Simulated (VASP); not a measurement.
Runs of VASP 6.6.1 on Tm. It takes space group Fm-3m (No. 225, cubic). The conventional cell has a = 4.936 Å, b = 4.936 Å, c = 4.936 Å, α = 90.00°, β = 90.00°, γ = 90.00°. Tm (site symmetry m-3m) has 12 Tm at 3.49 Å within 4.6 Å. This isn't the form of Tm at room conditions, which is hcp.

```tsv
k mesh	gap on the mesh (eV)	pressure (GPa)	moment (μB)
3 × 3 × 3	none	3.2	1.43
5 × 5 × 5	none	(b)	(a)
7 × 7 × 7	none	3.3	1.06
4 × 4 × 4	none	3.9	1.10
```

Alike in all rows: task single point; level PBE; potentials or basis VASP PAW PBE potentials, release 64 (Tm); spin collinear, ferromagnetic start; cell as given; cutoff (eV) 600; smearing methfessel-paxton 0.15 eV.

**Question.** Fill in the values left out.

**Answer.** (a) 1.01; (b) 3.8.

Caveats: some runs use coarse meshes; the magnetic or orbital state may not be the lowest; spin-orbit coupling is left out, which moves the levels of the heavy elements; semilocal functionals describe open f shells poorly, which spoils levels, moments and volumes; the cell stands under pressure (at least some runs).

A k mesh can miss the band edges, and the runs leave out spin-orbit coupling on Tm.

A gap of «none» marks levels without a gap at the run's occupations.

Timing: 4 timed runs behind this (PBE single point) needed 39 s to 1.9 min of wall time each, on one MPI rank of AMD EPYC 7R43 (Zen 3). Launch command: `mpirun -np 1 vasp_std > vasp.out`. The hosts were shared, so the times are rough.
